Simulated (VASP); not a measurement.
Runs of VASP 6.6.1 on MgF2. The structure is that of space group Fm-3m (No. 225), or close to it. The cells are those of the table. 

| cell | k mesh | smearing | gap on the mesh (eV) | pressure (GPa) |
| --- | --- | --- | --- | --- |
| a = 3.541 Å, angles 60.0°, 3 atoms | 4 × 4 × 4 | gaussian 0.15 eV | 6.11 | -1.6 |
| a = 3.534 Å, angles 60.0°, 3 atoms | 5 × 5 × 5 | gaussian 0.15 eV | (a) | -1.1 |
| a = 3.542 Å, angles 120.0, 120.0, 89.9°, 3 atoms | 5 × 5 × 5 | gaussian 0.15 eV | 6.17 | -1.6 |
| a = 3.534 Å, angles 60.0°, 3 atoms | 6 × 6 × 6 | gaussian 0.1 eV | 6.15 | -1.1 |

Alike in all rows: task single point; level PBE; potentials or basis VASP PAW PBE potentials, release 64 (Mg, F); no spin polarisation; cutoff (eV) 600.

Q: Fill in the values left out.

A: (a) 6.21.

Caveats: some runs use coarse meshes.

A k mesh can miss the band edges.

Timing: 4 timed runs behind this (PBE single point; inputs of 3 atoms) took 10 to 15 s of wall time each, on one MPI rank of Intel Xeon Platinum 8375C (Ice Lake). Launch command: `mpirun -np 1 vasp_std > vasp.out`. The hosts were shared with other jobs.
